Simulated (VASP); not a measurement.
# GaTe3S (R3m) in VASP: notebook

Runs on GaTe3S. Level: PBE. Tasks: single point.

All numbers are computed with VASP 6.6.1; they aren't measurements. Logs are shortened: lines on timing, memory, paths and dates and some standing lists are left out, and cuts for length are marked.

## (1) The cell of the first run

Symmetry: R3m, No. 160, trigonal system. The conventional cell has a = 7.495 Å, b = 7.495 Å, c = 9.289 Å, α = 90.00°, β = 90.00°, γ = 120.00°. Within 3.1 Å of Ga (site symmetry 3m) lie 6 Te at 2.31 to 3.02 Å. Te (site symmetry m) has 2 Ga at 2.31 to 3.02 Å within 3.1 Å. Within 4.9 Å of S (site symmetry 3m) lie 12 Te at 3.76 to 3.80 Å and 8 Ga at 4.49 to 4.80 Å.

The cell was generated, and may not be a known phase.

## (2) Single point, PBE

File INCAR:

```
ALGO = Normal
EDIFF = 1E-6
ENCUT = 500
GGA = PE
GGA_COMPAT = F
ISIF = 2
ISMEAR = 0
LASPH = T
LCHARG = F
LREAL = F
LWAVE = F
NBANDS = 26
NELM = 120
PREC = Accurate
SIGMA = 0.1
```

File KPOINTS:

```
k-points
0
Gamma
  3 3 3
```

File POSCAR:

```
GaTe3S
1.0
    3.7477066400      2.1637394400      3.0964146700
   -3.7477066400      2.1637394400      3.0964146700
    0.0000000000     -4.3274788700      3.0964146700
Ga Te S
1 3 1
Direct
    0.5155331500      0.5155331500      0.5155331500
    0.4967126800      0.4967126800      0.9486381400
    0.4967126800      0.9486381400      0.4967126800
    0.9486381400      0.4967126800      0.4967126800
    0.9984033700      0.9984033700      0.9984033700
```

Potentials or basis: VASP PAW PBE potentials, release 64 (Ga_d, Te, S).

Run with:

```
$ cat potpaw_PBE.64/Ga_d/POTCAR potpaw_PBE.64/Te/POTCAR potpaw_PBE.64/S/POTCAR > POTCAR
$ mpirun -np 1 vasp_std > vasp.out
```

OUTCAR:

```text
EDIFF = 1E-6
   ENCUT = 500
   GGA = PE
   ISIF = 2
   ISMEAR = 0
   LASPH = T
   LREAL = F
   NELM = 120
   PREC = Accurate

 ion  position               nearest neighbor table
   1  0.516  0.516  0.516-   2 2.31   3 2.31   4 2.31   2 3.02   3 3.02   4 3.02
   2  0.497  0.497  0.949-   1 2.31   1 3.02   3 3.39   4 3.39
   3  0.497  0.949  0.497-   1 2.31   1 3.02   2 3.39   4 3.39
   4  0.949  0.497  0.497-   1 2.31   1 3.02   2 3.39   3 3.39
   5  0.998  0.998  0.998-

  LATTYP: Found a trigonal (rhomboedric) cell.
 ALAT       =     5.3211706637
 COS(alpha) =     0.0079197685

  Lattice vectors:

 A1 = (   3.7477066400,   2.1637394400,   3.0964146700)
 A2 = (  -3.7477066400,   2.1637394400,   3.0964146700)
 A3 = (   0.0000000000,  -4.3274788700,   3.0964146700)

Analysis of symmetry for initial positions (statically):
=====================================================================
 Subroutine PRICEL returns:
 Original cell was already a primitive cell.

 Routine SETGRP: Setting up the symmetry group for a
 trigonal (rhombohedral) supercell.

 Subroutine GETGRP returns: Found  6 space group operations
 (whereof  6 operations were pure point group operations)
 out of a pool of 12 trial point group operations.

The static configuration has the point symmetry C_3v.

Analysis of symmetry for dynamics (positions and initial velocities):
=====================================================================
 Subroutine PRICEL returns:
 Original cell was already a primitive cell.

 Routine SETGRP: Setting up the symmetry group for a
 trigonal (rhombohedral) supercell.

 Subroutine GETGRP returns: Found  6 space group operations
 (whereof  6 operations were pure point group operations)
 out of a pool of 12 trial point group operations.

The dynamic configuration has the point symmetry C_3v.

 Subroutine INISYM returns: Found  6 space group operations
 (whereof  6 operations are pure point group operations),
 and found     1 'primitive' translations

----------------------------------------------------------------------------------------

                                     Primitive cell

  volume of cell :     150.6541

[... 71 lines left out ...]
   LSORBIT =      F    spin-orbit coupling
   LASPH  =      T    aspherical Exc in radial PAW
   ENCUT  =  500.0 eV  36.75 Ry    6.06 a.u.   9.70  9.70  9.70*2*pi/ulx,y,z
   NELM   =    120;   NELMIN=  2; NELMDL= -5     # of ELM steps
   EDIFF  = 0.1E-05   stopping-criterion for ELM
   LREAL  =      F    real-space projection
   EDIFFG = 0.1E-04   stopping-criterion for IOM
   NSW    =      0    number of steps for IOM
   IBRION =     -1    ionic relax: 0-MD 1-quasi-New 2-CG
   NFREE  =      0    steps in history (QN), initial steepest desc. (CG)
   ISIF   =      2    stress and relaxation
   ISYM   =      2    0-nonsym 1-usesym 2-fastsym
   POTIM  = 0.5000    time-step for ionic-motion
   TEBEG  =    0.0;   TEEND  =   0.0 temperature during run
   PSTRESS=    0.0 pullay stress
   NELECT =      37.0000    total number of electrons
   NUPDOWN=      -1.0000    fix difference up-down
   EMIN   =  10.00;   EMAX   =-10.00  energy-range for DOS
   EFERMI =   0.00;   METHOD = LEGACY
   ISMEAR =     0;   SIGMA  =   0.10  broadening in eV -4-tet -1-fermi 0-gaus
   EFERMI_NEDOS =   21; number of points for ismear=-14 and -15
   IALGO  =     38    algorithm
   IMIX   =      4    mixing-type and parameters
     AMIX     =   0.40;   BMIX     =  1.00
     AMIX_MAG =   1.60;   BMIX_MAG =  1.00
  volume/ion in A,a.u.               =      30.13       203.33
  Fermi-wavevector in a.u.,A,eV,Ry     =   1.025215  1.937376 14.300628  1.051067
  Thomas-Fermi vector in A             =   2.159044
   LORBIT       =      0    0 simple, 1 ext, 2 COOP (PROOUT), +10 PAW based schemes
   GGA     = PE    functional components
   LHFCALC =     F    Hartree Fock is set to
   AEXX    =    0.0000 exact exchange contribution
   IVDW    =     0    specifies the selected vdW correction
   LEPSILON=     F    determine dielectric tensor
   LRPA    =     F    only Hartree local field effects (RPA)
 non-spin polarized calculation
 Gauss-broadening in eV      SIGMA  =   0.10
  energy-cutoff  :      500.00
  volume of cell :      150.65
 maximum number of plane-waves:      3839
   NGX = 19   NGY = 19   NGZ = 19

 number of electron      37.0000006 magnetization

 Free energy of the ion-electron system (eV)
  ---------------------------------------------------
  ext. energy  EPLUGINS =         0.00000000
  ---------------------------------------------------
  free energy    TOTEN  =       -11.30689239 eV

  energy without entropy =      -11.28137669  energy(sigma->0) =      -11.29413454

 E-fermi :   4.2544     XC(G=0):  -9.0962

 val. band max:        4.2321795485   @ k =   0.3333   0.3333   0.3333
 cond. band min:       4.2677481922   @ k =  -0.3333   0.3333   0.3333
 fundamental gap:      0.0355686437
 Fermi energy:         4.2544202510

 k-point     1 :       0.0000    0.0000    0.0000
  band No.  band energies     occupation
      1     -11.2785      2.00000
      2     -11.2785      2.00000
      3     -11.0463      2.00000
      4     -11.0119      2.00000
      5     -11.0119      2.00000
      6      -9.0565      2.00000
[... 163 lines left out ...]
     25      10.3412      0.00000
     26      10.8334      0.00000

------------------------ aborting loop because EDIFF is reached ----------------------------------------

  FORCE on cell =-STRESS in cart. coord.  units (eV):
  Direction    XX          YY          ZZ          XY          YZ          ZX
  --------------------------------------------------------------------------------------
  -------------------------------------------------------------------------------------
  Total        7.0010156      7.0010156      5.2559319      0.0000000      0.0000000      0.0000000
  in kB       74.4544589     74.4544589     55.8958288      0.0000000      0.0000001      0.0000000
  external PRESSURE =      68.2682489 kB  Pullay stress =       0.0000000 kB

 VOLUME and BASIS-vectors are now :
 -----------------------------------------------------------------------------
  energy-cutoff  :      500.00
  volume of cell :      150.65
      direct lattice vectors                 reciprocal lattice vectors
     3.747706640  2.163739440  3.096414670     0.133414925  0.077027143  0.107651387
    -3.747706640  2.163739440  3.096414670    -0.133414925  0.077027143  0.107651387
     0.000000000 -4.327478870  3.096414670     0.000000000 -0.154054286  0.107651387

 POSITION                                       TOTAL-FORCE (eV/Angst)
 -----------------------------------------------------------------------------------
      0.00000      0.00000      4.78891         0.000000     -0.000000     -5.784053
      0.00000     -1.95570      6.01343         0.000000     -3.367959      1.933249
     -1.69368      0.97785      6.01343        -2.916738      1.683980      1.933249
      1.69368      0.97785      6.01343         2.916738      1.683980      1.933249
      0.00000      0.00000      9.27441         0.000000     -0.000000     -0.015695
 -----------------------------------------------------------------------------------
    total drift:                               -0.000000     -0.000017      0.000336

  FREE ENERGIE OF THE ION-ELECTRON SYSTEM (eV)
  ---------------------------------------------------
  free  energy   TOTEN  =       -11.3068923945 eV

  energy  without entropy=      -11.2813766909  energy(sigma->0) =      -11.29413454
```

It took 40 s on 1 thread of Intel Xeon 8481C, shared host; peak memory 0.24 GiB.

Results:

```
Free energy            : -11.3069 eV
Pressure               : 6.8 GPa
Largest force          : 5.784 eV/Å
Band gap on the k mesh : zero (an odd number of electrons rules out a gap without spin polarisation)
```

Forces on the atoms (eV/Å):
```
Ga   0.000  0.000 -5.784
Te   0.000 -3.368  1.933
Te  -2.917  1.684  1.933
Te   2.917  1.684  1.933
S    0.000  0.000 -0.016
```

Stress tensor (GPa, compression positive):
```
7.45 0.00 0.00
0.00 7.45 0.00
0.00 0.00 5.59
```

Levels at points of the mesh, in eV from the Fermi level:
| k point | band 15 | band 16 | band 17 | band 18 | band 19 | band 20 | band 21 | band 22 | band 23 | band 24 |
| --- | --- | --- | --- | --- | --- | --- | --- | --- | --- | --- |
| (0.00, 0.00, 0.00) | -1.30 | -0.90 | -0.72 | -0.72 | -0.35 | 1.08 | 1.08 | 1.10 | 4.90 | 5.02 |

Caveat: the k points lie up to 0.39 Å⁻¹ apart, too coarse for converged energies and pressures of a metal; spin-orbit coupling is left out, which moves the levels of the heavy elements; an odd number of electrons without spin polarisation forces a metal; a magnetic or distorted state may lie lower.

## (3) Single point, PBE

This run uses another cell than the first one, of 30.33 Å³/atom.

File INCAR:

```
ALGO     = Normal         # electronic algorithm
EDIFF    = 1E-6           # SCF threshold, eV
ENCUT    = 500            # plane-wave cutoff, eV
GGA      = PE             # functional
GGA_COMPAT= False        
ISIF     = 2              # what is computed and relaxed
ISMEAR   = 0              # smearing method
LASPH    = True           # aspherical terms in the spheres
LCHARG   = True           # write CHGCAR
LELF     = True           # ELF
LREAL    = False          # projectors in reciprocal space
LVHAR    = True         
LWAVE    = False          # write WAVECAR
NBANDS   = 26             # bands
NELM     = 120            # most SCF steps
PREC     = Accurate       # precision mode
SIGMA    = 0.1            # smearing width, eV
```

KPOINTS is that of step 2.

File POSCAR:

```
GaTe3S
1.0
    4.5468547160      2.6251277954      2.1178169699
   -4.5468547160      2.6251277954      2.1178169699
    0.0000000000     -5.2502555874      2.1178169742
Ga Te S
1 3 1
Direct
    0.7197285746      0.7197285746      0.7197285746
    0.4008904386      0.4008904386      0.8685171791
    0.4008904386      0.8685171791      0.4008904386
    0.8685171791      0.4008904386      0.4008904386
    1.0659733892      1.0659733892      1.0659733892
```

Potentials or basis: VASP PAW PBE potentials, release 64 (Ga_d, Te, S).

Run with:

```
$ cat potpaw_PBE.64/Ga_d/POTCAR potpaw_PBE.64/Te/POTCAR potpaw_PBE.64/S/POTCAR > POTCAR
$ mpirun -np 1 vasp_std > vasp.out
```

It took 33 s on 1 thread of Intel Xeon 8481C, shared host; peak memory 0.26 GiB.

Results (log left out):

| Item | Value |
| --- | --- |
| Free energy | -15.8722 eV |
| Pressure | 0.0 GPa |
| Largest force | 0.036 eV/Å |
| Band gap on the k mesh | zero (an odd number of electrons rules out a gap without spin polarisation) |

Forces in eV/Å, atoms in the order of the input:
```
Ga   0.000  0.000  0.036
Te   0.000 -0.032 -0.008
Te  -0.028  0.016 -0.008
Te   0.028  0.016 -0.008
S    0.000  0.000 -0.012
```

Stress tensor (GPa, compression positive):
```
 0.06  0.00  0.00
 0.00  0.06  0.00
 0.00  0.00 -0.16
```

Levels at points of the mesh, in eV from the Fermi level:
```
           k point  band 16  band 17  band 18  band 19  band 20  band 21
(0.00, 0.00, 0.00)    -2.35     0.12     0.12     0.90     1.21     1.21
```

Caveat: the k points lie up to 0.42 Å⁻¹ apart, too coarse for converged energies and pressures of a metal; spin-orbit coupling is left out, which moves the levels of the heavy elements; an odd number of electrons without spin polarisation forces a metal; a magnetic or distorted state may lie lower.

## (4) Single point, PBE

This run uses another cell than the first one, of 29.95 Å³/atom.

File INCAR:

```
SYSTEM = GaTe3S
PREC = Accurate ; ENCUT = 500
EDIFF = 1E-6 ; ISMEAR = 0
SIGMA = 0.1 ; LREAL = .FALSE.
LASPH = .TRUE. ; NELM = 120
ALGO = Normal ; ISIF = 2
LWAVE = .FALSE. ; LCHARG = .FALSE.
GGA = PE ; NBANDS = 26
GGA_COMPAT = .FALSE.
```

File KPOINTS:

```
Automatic mesh
0
G
  6 6 6
  0 0 0
```

File POSCAR:

```
GaTe3S
1.0
    4.5552185935      2.6299566812      2.0833100323
   -4.5552185935      2.6299566812      2.0833100323
    0.0000000000     -5.2599133624      2.0833100323
Ga Te S
1 3 1
Direct
    0.7132967457      0.7132967457      0.7132967457
    0.3988454197      0.3988454197      0.8765711421
    0.3988454197      0.8765711421      0.3988454197
    0.8765711421      0.3988454197      0.3988454197
    0.0684412929      0.0684412929      0.0684412929
```

Potentials or basis: VASP PAW PBE potentials, release 64 (Ga_d, Te, S).

Run with:

```
$ cat potpaw_PBE.64/Ga_d/POTCAR potpaw_PBE.64/Te/POTCAR potpaw_PBE.64/S/POTCAR > POTCAR
$ mpirun -np 1 vasp_std > vasp.out
```

OUTCAR:

```text
SYSTEM = GaTe3S
   PREC = Accurate
   ENCUT = 500
   EDIFF = 1E-6
   ISMEAR = 0
   LREAL = .FALSE.
   LASPH = .TRUE.
   NELM = 120
   ISIF = 2
   GGA = PE

 ion  position               nearest neighbor table
   1  0.713  0.713  0.713-   5 2.22   4 2.69   3 2.69   2 2.69
   2  0.399  0.399  0.877-   1 2.69   5 2.92   3 3.36   4 3.36   3 3.36   4 3.36
   3  0.399  0.877  0.399-   1 2.69   5 2.92   2 3.36   2 3.36   4 3.36   4 3.36
   4  0.877  0.399  0.399-   1 2.69   5 2.92   2 3.36   2 3.36   3 3.36   3 3.36
   5  0.068  0.068  0.068-   1 2.22   3 2.92   4 2.92   2 2.92
[... 902 lines left out ...]
  -------------------------------------------------------------------------------------
  Total        0.0065994      0.0065994     -0.1544350     -0.0000000      0.0000000     -0.0000000
  in kB        0.0706081      0.0706081     -1.6523170     -0.0000000      0.0000000     -0.0000000
  external PRESSURE =      -0.5037003 kB  Pullay stress =       0.0000000 kB

 VOLUME and BASIS-vectors are now :
 -----------------------------------------------------------------------------
  energy-cutoff  :      500.00
  volume of cell :      149.75
      direct lattice vectors                 reciprocal lattice vectors
     4.555218594  2.629956681  2.083310032     0.109764217  0.063372400  0.160001790
    -4.555218594  2.629956681  2.083310032    -0.109764217  0.063372400  0.160001790
     0.000000000 -5.259913362  2.083310032     0.000000000 -0.126744800  0.160001790

 POSITION                                       TOTAL-FORCE (eV/Angst)
 -----------------------------------------------------------------------------------
      0.00000      0.00000      4.45805        -0.000000     -0.000000      0.016838
      0.00000     -2.51280      3.48801        -0.000000     -0.019359     -0.006580
     -2.17615      1.25640      3.48801        -0.016765      0.009679     -0.006580
      2.17615      1.25640      3.48801         0.016765      0.009679     -0.006580
      0.00000      0.00000      0.42775        -0.000000     -0.000000      0.002902
 -----------------------------------------------------------------------------------
    total drift:                                0.000000      0.000000     -0.000294

  FREE ENERGIE OF THE ION-ELECTRON SYSTEM (eV)
  ---------------------------------------------------
  free  energy   TOTEN  =       -16.1318399035 eV

  energy  without entropy=      -16.1119233391  energy(sigma->0) =      -16.12188162
```

Wall time 2.5 min (1 thread of Intel Xeon (Emerald Rapids), shared host); peak memory 0.32 GiB.

Results:

```yaml
Free_energy: -16.1318 eV
Pressure: -0.1 GPa
Largest_force: 0.020 eV/Å
Band_gap_on_the_k_mesh: zero (an odd number of electrons rules out a gap without spin polarisation)
```

Forces on the atoms (eV/Å):
```
Ga   0.000  0.000  0.017
Te   0.000 -0.019 -0.007
Te  -0.017  0.010 -0.007
Te   0.017  0.010 -0.007
S    0.000  0.000  0.003
```

Levels at points of the mesh, in eV from the Fermi level:
| k point | band 14 | band 15 | band 16 | band 17 | band 18 | band 19 | band 20 | band 21 | band 22 | band 23 |
| --- | --- | --- | --- | --- | --- | --- | --- | --- | --- | --- |
| (0.00, 0.00, 0.00) | -3.66 | -3.30 | -2.39 | 0.10 | 0.10 | 0.87 | 1.31 | 1.31 | 3.04 | 3.74 |
| (0.50, 0.00, 0.00) | -2.87 | -2.15 | -2.01 | -1.39 | -1.30 | -0.33 | -0.31 | 1.72 | 3.04 | 3.78 |
| (0.50, 0.50, 0.00) | -3.04 | -2.06 | -1.41 | -1.32 | -0.97 | -0.65 | -0.01 | 1.80 | 3.16 | 4.76 |
| (0.50, 0.50, 0.50) | -2.79 | -2.79 | -1.59 | 0.46 | 0.46 | 1.78 | 1.87 | 1.87 | 2.44 | 4.57 |

Caveat: spin-orbit coupling is left out, which moves the levels of the heavy elements; an odd number of electrons without spin polarisation forces a metal; a magnetic or distorted state may lie lower.

## (5) Overview

```csv
cell,k mesh,gap on the mesh (eV),pressure (GPa),largest force (eV/Å)
"a = 5.321 Å, angles 89.5°, 5 atoms, atomic positions A",3 × 3 × 3,none,6.8,5.78
"a = 5.661 Å, angles 106.9°, 5 atoms, atomic positions B",3 × 3 × 3,none,0.0,0.04
"a = 5.657 Å, angles 107.3°, 5 atoms, atomic positions C",6 × 6 × 6,none,-0.1,0.02
```

Alike in all rows: task single point; level PBE; potentials or basis VASP PAW PBE potentials, release 64 (Ga_d, Te, S); no spin polarisation; cutoff (eV) 500; smearing gaussian 0.1 eV.

Caveats: some runs use coarse meshes; spin-orbit coupling is left out, which moves the levels of the heavy elements; an odd number of electrons without spin polarisation forces a metal; a magnetic or distorted state may lie lower.

Absolute energies hang on the potentials; compare differences alone.

The gap in the log of VASP goes by the Fermi energy; the results here count the filled bands.